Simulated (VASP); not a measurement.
A run of VASP 6.6.1 is set up as follows.

INCAR

```
SYSTEM = Rb2CoO2
ALGO = Normal
EDIFF = 1E-6
ENCUT = 520
GGA = PE
ISIF = 2
ISMEAR = 1
LASPH = .True.
LCHARG = .False.
LREAL = .False.
LWAVE = .False.
NBANDS = 28
NELM = 100
PREC = Accurate
SIGMA = 0.01
```

KPOINTS

```
k-points
0
Gamma
  5 5 5
  0 0 0
```

The input POSCAR:

```
Rb2CoO2
1.0
    0.0000000000      4.2292600000      0.0000000000
    4.2292600000      0.0000000000      0.0000000000
    2.1146300000      2.1146300000     -6.6728100000
Rb O Co
2 2 1
Direct
    0.3451000000      0.3451000000      0.3098000000
    0.6549000000      0.6549000000      0.6902000000
    0.1273000000      0.1273000000      0.7454000000
    0.8727000000      0.8727000000      0.2546000000
    0.0000000000      0.0000000000      0.0000000000
```

Potentials or basis: VASP PAW PBE potentials, release 64 (Rb_sv, O, Co).

Launch:

```console
$ cat potpaw_PBE.64/Rb_sv/POTCAR potpaw_PBE.64/O/POTCAR potpaw_PBE.64/Co/POTCAR > POTCAR
$ mpirun -np 1 vasp_std > vasp.out
```

(1) Predict the band gap on the k mesh.

(2) Predict the pressure.

Results:

(1) zero (an odd number of electrons rules out a gap without spin polarisation).

(2) -1.4 GPa.

Caveat: an odd number of electrons without spin polarisation forces a metal; a magnetic or distorted state may lie lower; the run has no spin polarisation.

The PBE single point behind this (5 atoms in its input) took 53 s of wall time on one MPI rank of AMD EPYC 7R13 (Zen 3). The host was shared with other jobs.
